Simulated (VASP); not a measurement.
# ScAl3 in VASP: settings compared

Aim: see how the results for ScAl3 move with the level of theory and the settings. Levels: PBE, PBEsol. Tasks: single point, relaxation of the atoms.

All numbers are computed with VASP 6.6.1; they aren't measurements. Logs are shortened: lines on timing, memory, paths and dates and some standing lists are left out, and cuts for length are marked.

## 1. The cell of the first run

Symmetry: Pm-3m, No. 221, cubic system. The conventional cell has a = 4.088 Å, b = 4.088 Å, c = 4.088 Å, α = 90.00°, β = 90.00°, γ = 90.00°. Within 3.8 Å of Sc (site symmetry m-3m) lie 12 Al at 2.89 Å. Al (site symmetry 4/mmm) has 4 Sc at 2.89 Å and 8 Al at 2.89 Å within 3.8 Å.

## 2. Single point, PBE

INCAR

```
SYSTEM = ScAl3
PREC = Accurate
ENCUT = 500
EDIFF = 1E-6
ISMEAR = 0
SIGMA = 0.023
LREAL = .False.
LASPH = .True.
NELM = 120
ALGO = Normal
ISIF = 2
LWAVE = .False.
LCHARG = .False.
GGA = PE
NBANDS = 18
GGA_COMPAT = .False.
```

KPOINTS

```
regular mesh
0
Gamma
  7 7 7
  0 0 0
```

POSCAR

```
ScAl3
1.0
    4.0878065700      0.0000000000      0.0000000000
    0.0000000000      4.0878065700      0.0000000000
    0.0000000000      0.0000000000      4.0878065700
Sc Al
1 3
Direct
    0.0000000000      0.0000000000      0.0000000000
    0.5000000000      0.5000000000      0.0000000000
    0.0000000000      0.5000000000      0.5000000000
    0.5000000000      0.0000000000      0.5000000000
```

Potentials or basis: VASP PAW PBE potentials, release 64 (Sc_sv, Al).

Run with:

```
$ cat potpaw_PBE.64/Sc_sv/POTCAR potpaw_PBE.64/Al/POTCAR > POTCAR
$ mpirun -np 1 vasp_std > vasp.out
```

OUTCAR:

```text
SYSTEM = ScAl3
   PREC = Accurate
   ENCUT = 500
   EDIFF = 1E-6
   ISMEAR = 0
   LREAL = .False.
   LASPH = .True.
   NELM = 120
   ISIF = 2
   GGA = PE

 ion  position               nearest neighbor table
   1  0.000  0.000  0.000-   2 2.89   3 2.89   4 2.89   3 2.89   4 2.89   2 2.89   3 2.89   3 2.89
                             2 2.89   4 2.89   4 2.89   2 2.89
   2  0.500  0.500  0.000-   1 2.89   3 2.89   4 2.89   3 2.89   4 2.89   1 2.89   4 2.89   4 2.89
                             1 2.89   3 2.89   3 2.89   1 2.89
   3  0.000  0.500  0.500-   1 2.89   2 2.89   4 2.89   1 2.89   2 2.89   1 2.89   4 2.89   1 2.89
                             2 2.89   4 2.89   2 2.89   4 2.89
   4  0.500  0.000  0.500-   1 2.89   2 2.89   3 2.89   1 2.89   2 2.89   2 2.89   3 2.89   2 2.89
                             1 2.89   3 2.89   1 2.89   3 2.89

  LATTYP: Found a simple cubic cell.
 ALAT       =     4.0878065700

  Lattice vectors:

 A1 = (   4.0878065700,   0.0000000000,   0.0000000000)
 A2 = (   0.0000000000,   4.0878065700,   0.0000000000)
 A3 = (   0.0000000000,   0.0000000000,   4.0878065700)

Analysis of symmetry for initial positions (statically):
=====================================================================
 Subroutine PRICEL returns:
 Original cell was already a primitive cell.

 Routine SETGRP: Setting up the symmetry group for a
 simple cubic supercell.

 Subroutine GETGRP returns: Found 48 space group operations
 (whereof 48 operations were pure point group operations)
 out of a pool of 48 trial point group operations.

The static configuration has the point symmetry O_h .

Analysis of symmetry for dynamics (positions and initial velocities):
=====================================================================
 Subroutine PRICEL returns:
 Original cell was already a primitive cell.

 Routine SETGRP: Setting up the symmetry group for a
 simple cubic supercell.

 Subroutine GETGRP returns: Found 48 space group operations
 (whereof 48 operations were pure point group operations)
 out of a pool of 48 trial point group operations.

The dynamic configuration has the point symmetry O_h .

 Subroutine INISYM returns: Found 48 space group operations
 (whereof 48 operations are pure point group operations),
 and found     1 'primitive' translations

----------------------------------------------------------------------------------------

                                     Primitive cell

  volume of cell :      68.3079

  direct lattice vectors                    reciprocal lattice vectors
     4.087806570  0.000000000  0.000000000     0.244629970  0.000000000  0.000000000
     0.000000000  4.087806570  0.000000000     0.000000000  0.244629970  0.000000000
     0.000000000  0.000000000  4.087806570     0.000000000  0.000000000  0.244629970

  length of vectors
     4.087806570  4.087806570  4.087806570     0.244629970  0.244629970  0.244629970

  position of ions in fractional coordinates (direct lattice)
     0.000000000  0.000000000  0.000000000
     0.500000000  0.500000000  0.000000000
     0.000000000  0.500000000  0.500000000
     0.500000000  0.000000000  0.500000000

  ion indices of the primitive-cell ions
   primitive index   ion index
                 1           1
                 2           2
                 3           3
                 4           4

----------------------------------------------------------------------------------------

 KPOINTS: regular mesh

Automatic generation of k-mesh.
 Grid dimensions read from file:
 generate k-points for:    7    7    7

 Generating k-lattice:

  Cartesian coordinates                     Fractional coordinates (reciprocal lattice)
     0.034947139  0.000000000  0.000000000     0.142857143  0.000000000  0.000000000
     0.000000000  0.034947139  0.000000000     0.000000000  0.142857143  0.000000000
     0.000000000  0.000000000  0.034947139     0.000000000  0.000000000  0.142857143

  Length of vectors
     0.034947139  0.034947139  0.034947139

  Shift w.r.t. Gamma in fractional coordinates (k-lattice)
     0.000000000  0.000000000  0.000000000

 Subroutine IBZKPT returns following result:
 ===========================================

 Found     20 irreducible k-points:

 Following reciprocal coordinates:
            Coordinates               Weight
  0.000000  0.000000  0.000000      1.000000
  0.142857  0.000000  0.000000      6.000000
  0.285714  0.000000  0.000000      6.000000
  0.428571  0.000000  0.000000      6.000000
  0.142857  0.142857  0.000000     12.000000
  0.285714  0.142857  0.000000     24.000000
[... 12 lines left out ...]
  0.428571  0.428571  0.285714     24.000000
  0.428571  0.428571  0.428571      8.000000
   k-points           NKPTS =     20   k-points in BZ     NKDIM =     20   number of bands    NBANDS=     18
   number of dos      NEDOS =    301   number of ions     NIONS =      4
   total plane-waves  NPLWV =  27000
[... 109 lines left out ...]
      1     -41.7070      2.00000
      2     -20.4419      2.00000
      3     -20.4089      2.00000
      4     -20.4089      2.00000
      5      -1.1774      2.00000
      6       0.3126      2.00000
[... 10 lines left out ...]
     17      11.3932      0.00000
     18      12.5362      0.00000

 k-point     5 :       0.1429    0.1429    0.0000
  band No.  band energies     occupation
      1     -41.7077      2.00000
      2     -20.4171      2.00000
      3     -20.4165      2.00000
      4     -20.4103      2.00000
      5      -2.3828      2.00000
      6       3.3745      2.00000
[... 10 lines left out ...]
     17      12.7641      0.00000
     18      12.8829      0.00000

 k-point     6 :       0.2857    0.1429    0.0000
  band No.  band energies     occupation
      1     -41.7072      2.00000
      2     -20.4303      2.00000
      3     -20.4156      2.00000
      4     -20.4092      2.00000
      5      -1.8394      2.00000
      6       1.8933      2.00000
[... 10 lines left out ...]
     17      11.7510      0.00000
     18      13.1762      0.00000

 k-point     7 :       0.4286    0.1429    0.0000
  band No.  band energies     occupation
      1     -41.7068      2.00000
      2     -20.4411      2.00000
      3     -20.4146      2.00000
      4     -20.4084      2.00000
      5      -1.0150      2.00000
      6       0.4880      2.00000
[... 10 lines left out ...]
     17      11.6595      0.00000
     18      13.0090      0.00000

 k-point     8 :       0.2857    0.2857    0.0000
  band No.  band energies     occupation
      1     -41.7067      2.00000
      2     -20.4292      2.00000
      3     -20.4282      2.00000
      4     -20.4082      2.00000
      5      -1.3188      2.00000
      6       2.2713      2.00000
[... 10 lines left out ...]
     17      11.8040      0.00000
     18      13.0825      0.00000
[... 145 lines left out ...]
     17      12.3246      0.00000
     18      12.9973      0.00000

 k-point    16 :       0.4286    0.4286    0.1429
  band No.  band energies     occupation
      1     -41.7056      2.00000
      2     -20.4371      2.00000
      3     -20.4369      2.00000
      4     -20.4119      2.00000
      5       0.3047      2.00000
      6       1.8176      2.00000
[... 10 lines left out ...]
     17      11.6194      0.00000
     18      13.2258      0.00000

 k-point    17 :       0.2857    0.2857    0.2857
  band No.  band energies     occupation
      1     -41.7059      2.00000
      2     -20.4275      2.00000
      3     -20.4261      2.00000
      4     -20.4261      2.00000
      5      -0.6510      2.00000
      6       2.7164      2.00000
[... 10 lines left out ...]
     17      12.8581      0.00000
     18      13.2718      0.00000

 k-point    18 :       0.4286    0.2857    0.2857
  band No.  band energies     occupation
      1     -41.7055      2.00000
      2     -20.4366      2.00000
      3     -20.4257      2.00000
      4     -20.4248      2.00000
      5       0.0846      2.00000
      6       1.5990      2.00000
[... 10 lines left out ...]
     17      12.2556      0.00000
     18      13.4422      0.00000

 k-point    19 :       0.4286    0.4286    0.2857
  band No.  band energies     occupation
      1     -41.7051      2.00000
      2     -20.4353      2.00000
      3     -20.4351      2.00000
      4     -20.4241      2.00000
      5       0.7791      2.00000
      6       2.1209      2.00000
[... 10 lines left out ...]
     17      11.4961      0.00000
     18      14.4896      0.00000

 k-point    20 :       0.4286    0.4286    0.4286
  band No.  band energies     occupation
      1     -41.7047      2.00000
      2     -20.4339      2.00000
      3     -20.4337      2.00000
      4     -20.4337      2.00000
      5       1.5022      2.00000
      6       2.4864      2.00000
[... 10 lines left out ...]
     17      11.3529      0.00000
     18      16.6206      0.00000

------------------------ aborting loop because EDIFF is reached ----------------------------------------

  FORCE on cell =-STRESS in cart. coord.  units (eV):
  Direction    XX          YY          ZZ          XY          YZ          ZX
  --------------------------------------------------------------------------------------
  -------------------------------------------------------------------------------------
  Total        0.4792056      0.4792056      0.4792056      0.0000000      0.0000000      0.0000000
  in kB       11.2398742     11.2398742     11.2398742      0.0000000      0.0000000      0.0000000
  external PRESSURE =      11.2398742 kB  Pullay stress =       0.0000000 kB

 VOLUME and BASIS-vectors are now :
 -----------------------------------------------------------------------------
  energy-cutoff  :      500.00
  volume of cell :       68.31
      direct lattice vectors                 reciprocal lattice vectors
     4.087806570  0.000000000  0.000000000     0.244629970  0.000000000  0.000000000
     0.000000000  4.087806570  0.000000000     0.000000000  0.244629970  0.000000000
     0.000000000  0.000000000  4.087806570     0.000000000  0.000000000  0.244629970

 POSITION                                       TOTAL-FORCE (eV/Angst)
 -----------------------------------------------------------------------------------
      0.00000      0.00000      0.00000         0.000000      0.000000      0.000000
      2.04390      2.04390      0.00000         0.000000      0.000000      0.000000
      0.00000      2.04390      2.04390         0.000000      0.000000      0.000000
      2.04390      0.00000      2.04390         0.000000      0.000000      0.000000
 -----------------------------------------------------------------------------------
    total drift:                                0.000000     -0.000000      0.000000

  FREE ENERGIE OF THE ION-ELECTRON SYSTEM (eV)
  ---------------------------------------------------
  free  energy   TOTEN  =       -19.2941677168 eV

  energy  without entropy=      -19.2930925165  energy(sigma->0) =      -19.29363012
```

Run time: 32 s. Hardware: 1 thread of Intel Xeon 8259CL, shared host; peak memory 0.17 GiB.

What came out:

```
Free energy            : -19.2942 eV
Pressure               : 1.1 GPa
Band gap on the k mesh : zero (bands 10 and 11 overlap by 3.68 eV)
```

## 3. Single point, PBE

INCAR

```
SYSTEM = ScAl3
PREC = Accurate
ENCUT = 500
EDIFF = 1E-6
ISMEAR = 0
SIGMA = 0.024
LREAL = .FALSE.
LASPH = .TRUE.
NELM = 120
ALGO = Normal
ISIF = 2
LWAVE = .FALSE.
LCHARG = .FALSE.
GGA = PE
NBANDS = 18
GGA_COMPAT = .FALSE.
```

KPOINTS

```
Automatic mesh
0
G
  7 7 7
  0 0 0
```

POSCAR is that of step 2.

Potentials or basis: VASP PAW PBE potentials, release 64 (Sc_sv, Al).

Run with:

```
$ cat potpaw_PBE.64/Sc_sv/POTCAR potpaw_PBE.64/Al/POTCAR > POTCAR
$ mpirun -np 1 vasp_std > vasp.out
```

It took 30 s on 1 thread of Intel Xeon 8259CL, shared host; peak memory 0.17 GiB.

It converged, with:

```yaml
Free_energy: -19.2942 eV
Pressure: 1.1 GPa
Band_gap_on_the_k_mesh: zero (bands 10 and 11 overlap by 3.68 eV)
```

Levels at points of the mesh, in eV from the Fermi level:
| k point | band 8 | band 9 | band 10 | band 11 | band 12 | band 13 |
| --- | --- | --- | --- | --- | --- | --- |
| (0.00, 0.00, 0.00) | -1.66 | -1.66 | -1.66 | 1.42 | 1.45 | 1.45 |

## 4. Single point, PBE

INCAR

```
PREC = Accurate
ENCUT = 500
EDIFF = 1E-6
ISMEAR = 0
SIGMA = 0.025
LREAL = F
LASPH = T
NELM = 120
ALGO = Normal
ISIF = 2
LWAVE = F
LCHARG = F
GGA = PE
NBANDS = 18
GGA_COMPAT = F
```

KPOINTS

```
Automatic mesh
0
Gamma
  7 7 7
```

POSCAR is that of step 3.

Run with:

```
$ cat potpaw_PBE.64/Sc_sv/POTCAR potpaw_PBE.64/Al/POTCAR > POTCAR
$ mpirun -np 1 vasp_std > vasp.out
```

Wall time 29 s (1 thread of Intel Xeon 8259CL, shared host); peak memory 0.17 GiB.

The run converged. Its results:

| Quantity | Value |
| --- | --- |
| Free energy | -19.2943 eV |
| Pressure | 1.1 GPa |
| Band gap on the k mesh | zero (bands 10 and 11 overlap by 3.68 eV) |

Levels at points of the mesh, in eV from the Fermi level:
```tsv
k point	band 6	band 7	band 8	band 9	band 10	band 11	band 12	band 13	band 14	band 15
(0.00, 0.00, 0.00)	-2.47	-2.47	-1.66	-1.66	-1.66	1.42	1.45	1.45	1.45	4.93
```

## 5. Relaxation of the atoms, PBEsol

INCAR

```
PREC = Accurate
ENCUT = 520
EDIFF = 1E-7
ISMEAR = -1
SIGMA = 0.05
LREAL = F
LASPH = T
NELM = 100
ALGO = Normal
ISIF = 2
LWAVE = F
LCHARG = F
GGA = PS
IBRION = 2
NSW = 60
EDIFFG = -0.01
```

KPOINTS

```
Automatic mesh
0
Gamma
  6 6 6
```

Changes to POSCAR since step 4:

```diff
@@ -2,4 +2,4 @@
 1.0
-    4.0878065700      0.0000000000      0.0000000000
-    0.0000000000      4.0878065700      0.0000000000
+    4.0878065700      0.0204390328      0.0000000000
+    0.0204390328      4.0878065700      0.0000000000
     0.0000000000      0.0000000000      4.0878065700
```

Run with:

```
$ cat potpaw_PBE.64/Sc_sv/POTCAR potpaw_PBE.64/Al/POTCAR > POTCAR
$ mpirun -np 1 vasp_std > vasp.out
```

Run time: 32 s. Hardware: 1 thread of Intel Xeon Platinum 8488C (Sapphire Rapids), shared host; peak memory 0.2 GiB.

The run converged. Its results:

| Property | Result |
| --- | --- |
| Free energy | -20.7555 eV |
| Pressure after relaxing | -1.0 GPa |
| Band gap on the k mesh | zero (bands 10 and 11 overlap by 3.79 eV) |

Stress tensor (GPa, compression positive):
```
-1.00 -0.50  0.00
-0.50 -1.00  0.00
 0.00  0.00 -0.98
```

Final structure:
```cif
data_structure
_symmetry_space_group_name_H-M 'P 1'
_symmetry_Int_Tables_number 1
_cell_length_a 4.0879
_cell_length_b 4.0879
_cell_length_c 4.0878
_cell_angle_alpha 90.000
_cell_angle_beta 90.000
_cell_angle_gamma 89.427
_cell_volume 68.31
loop_
_atom_site_label
_atom_site_type_symbol
_atom_site_fract_x
_atom_site_fract_y
_atom_site_fract_z
_atom_site_occupancy
Sc1 Sc 0.00000 0.00000 0.00000 1
Al1 Al 0.50000 0.50000 0.00000 1
Al2 Al 0.00000 0.50000 0.50000 1
Al3 Al 0.50000 0.00000 0.50000 1
```

Levels at points of the mesh, in eV from the Fermi level:
```
           k point  band 7  band 8  band 9  band 10  band 11  band 12  band 13  band 14
(0.00, 0.00, 0.00)   -2.75   -1.94   -1.92    -1.89     1.10     1.17     1.18     1.18
(0.50, 0.00, 0.00)   -1.83   -1.83   -1.61     0.73     0.89     0.92     1.24     1.51
(0.50, 0.50, 0.00)   -5.68   -4.49   -0.68    -0.64     1.10     1.25     1.94     2.37
(0.00, 0.00, 0.50)   -1.85   -1.81   -1.61     0.76     0.89     0.90     1.23     1.51
(0.50, 0.00, 0.50)   -5.74   -4.49   -0.66    -0.66     1.10     1.25     1.94     2.37
(0.50, 0.50, 0.50)   -4.85   -4.58   -3.11    -3.07    -3.02     0.79     2.48     2.48
```

Caveat: the PAW data sets were made with another functional, which shifts forces and pressure a little.

## 6. Relaxation of the atoms, PBEsol

INCAR

```
SYSTEM = ScAl3
PREC = Accurate
ENCUT = 520
EDIFF = 1E-6
ISMEAR = -1
SIGMA = 0.05
LREAL = .FALSE.
LASPH = .TRUE.
NELM = 100
ALGO = Normal
ISIF = 2
LWAVE = .FALSE.
LCHARG = .FALSE.
GGA = PS
IBRION = 2
NSW = 60
EDIFFG = -0.01
```

KPOINTS

```
regular mesh
0
G
  6 6 6
  0 0 0
```

Changes to POSCAR since step 5:

```diff
@@ -2,4 +2,4 @@
 1.0
-    4.0878065700      0.0204390328      0.0000000000
-    0.0204390328      4.0878065700      0.0000000000
+    4.0878065700      0.0408780657      0.0000000000
+    0.0408780657      4.0878065700      0.0000000000
     0.0000000000      0.0000000000      4.0878065700
```

Potentials or basis: VASP PAW PBE potentials, release 64 (Sc_sv, Al).

Run with:

```
$ cat potpaw_PBE.64/Sc_sv/POTCAR potpaw_PBE.64/Al/POTCAR > POTCAR
$ mpirun -np 1 vasp_std > vasp.out
```

Run time: 30 s. Hardware: 1 thread of Intel Xeon Platinum 8488C (Sapphire Rapids), shared host; peak memory 0.19 GiB.

It converged, with:

* Free energy: -20.7521 eV
* Pressure after relaxing: -0.9 GPa
* Band gap on the k mesh: zero (bands 10 and 11 overlap by 3.75 eV)

Stress tensor (GPa, compression positive):
```
-0.96 -1.12  0.00
-1.12 -0.96  0.00
 0.00  0.00 -0.93
```

Final structure:
```cif
data_structure
_symmetry_space_group_name_H-M 'P 1'
_symmetry_Int_Tables_number 1
_cell_length_a 4.0880
_cell_length_b 4.0880
_cell_length_c 4.0878
_cell_angle_alpha 90.000
_cell_angle_beta 90.000
_cell_angle_gamma 88.854
_cell_volume 68.30
loop_
_atom_site_label
_atom_site_type_symbol
_atom_site_fract_x
_atom_site_fract_y
_atom_site_fract_z
_atom_site_occupancy
Sc1 Sc 0.00000 0.00000 0.00000 1
Al1 Al 0.50000 0.50000 0.00000 1
Al2 Al 0.00000 0.50000 0.50000 1
Al3 Al 0.50000 0.00000 0.50000 1
```

Levels at points of the mesh, in eV from the Fermi level:
| k point | band 8 | band 9 | band 10 | band 11 | band 12 | band 13 |
| --- | --- | --- | --- | --- | --- | --- |
| (0.00, 0.00, 0.00) | -1.97 | -1.92 | -1.86 | 1.08 | 1.17 | 1.19 |
| (0.50, 0.00, 0.00) | -1.83 | -1.60 | 0.66 | 0.89 | 0.98 | 1.25 |
| (0.50, 0.50, 0.00) | -4.48 | -0.71 | -0.61 | 1.10 | 1.25 | 1.95 |
| (0.00, 0.00, 0.50) | -1.79 | -1.61 | 0.77 | 0.88 | 0.91 | 1.23 |
| (0.50, 0.00, 0.50) | -4.49 | -0.67 | -0.66 | 1.09 | 1.26 | 1.94 |
| (0.50, 0.50, 0.50) | -4.58 | -3.15 | -3.06 | -2.98 | 0.80 | 2.48 |

Caveat: the PAW data sets were made with another functional, which shifts forces and pressure a little.

## 7. Summary

| task | level | cell | k mesh | cutoff (eV) | smearing | gap on the mesh (eV) | pressure (GPa) |
| --- | --- | --- | --- | --- | --- | --- | --- |
| single point | PBE | a = 4.088 Å, 4 atoms | 7 × 7 × 7 | 500 | gaussian 0.023 eV | none | 1.1 |
| single point | PBE | a = 4.088 Å, 4 atoms | 7 × 7 × 7 | 500 | gaussian 0.024 eV | none | 1.1 |
| single point | PBE | a = 4.088 Å, 4 atoms | 7 × 7 × 7 | 500 | gaussian 0.025 eV | none | 1.1 |
| relaxation of the atoms | PBEsol | atoms relaxed from a = 4.088 Å, angles 90.0, 90.0, 89.4°, 4 atoms | 6 × 6 × 6 | 520 | fermi-dirac 0.05 eV | none | -1.0 |
| relaxation of the atoms | PBEsol | atoms relaxed from a = 4.088 Å, angles 90.0, 90.0, 88.9°, 4 atoms | 6 × 6 × 6 | 520 | fermi-dirac 0.05 eV | none | -0.9 |

Alike in all rows: potentials or basis VASP PAW PBE potentials, release 64 (Sc_sv, Al); no spin polarisation.

Caveats: the PAW data sets were made with another functional, which shifts forces and pressure a little (at least some runs).

Absolute energies hang on the potentials; compare differences alone.
